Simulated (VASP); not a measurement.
A run of VASP 6.6.1 is set up as follows.

INCAR

```
SYSTEM = Na2Te2H
PREC = Accurate
ENCUT = 500
EDIFF = 1E-7
ISMEAR = 0
SIGMA = 0.2
LREAL = .False.
LASPH = .True.
NELM = 120
ALGO = Normal
ISIF = 3
LWAVE = .False.
LCHARG = .False.
GGA = PE
IBRION = 2
NSW = 36
EDIFFG = -0.08
GGA_COMPAT = .False.
NELMIN = 4
```

File KPOINTS:

```
regular mesh
0
Gamma
  5 5 3
  0 0 0
```

The input POSCAR:

```
Na2Te2H
1.0
    4.0976360700      0.0000000000      0.0000000000
   -2.0488180400      3.5486569300      0.0000000000
    0.0000000000      0.0000000000      7.1397177700
Na Te H
2 2 1
Direct
    0.6666666700      0.3333333300      0.7165814000
    0.3333333300      0.6666666700      0.2834186000
    0.6666666700      0.3333333300      0.3709472100
    0.3333333300      0.6666666700      0.6290527900
    0.0000000000      0.0000000000      0.0000000000
```

Potentials or basis: VASP PAW PBE potentials, release 64 (Na_pv, Te, H).

The run is started by

```bash
$ cat potpaw_PBE.64/Na_pv/POTCAR potpaw_PBE.64/Te/POTCAR potpaw_PBE.64/H/POTCAR > POTCAR
$ mpirun -np 1 vasp_std > vasp.out
```

(1) Estimate the band gap on the k mesh.

(2) What does it give for the space group after relaxing (to 0.1 Å)?

(3) Predict the relaxed cell.

(4) Estimate the relaxed volume.

## Answers

(1) zero (an odd number of electrons rules out a gap without spin polarisation).

(2) P-3m1 (No. 164).

(3) a = 5.064 Å, b = 5.064 Å, c = 6.498 Å, α = 90.00°, β = 90.00°, γ = 120.00°.

(4) 28.86 Å³/atom.

Caveat: the volume moved by over 15 % at a fixed basis, so the end points are rough; spin-orbit coupling is left out, which moves the levels of the heavy elements; an odd number of electrons without spin polarisation forces a metal; a magnetic or distorted state may lie lower.

Timing: the PBE cell relaxation behind this (5 atoms in its input) took 5.7 min of wall time on one MPI rank of Intel Xeon 8481C. The host was shared with other jobs.
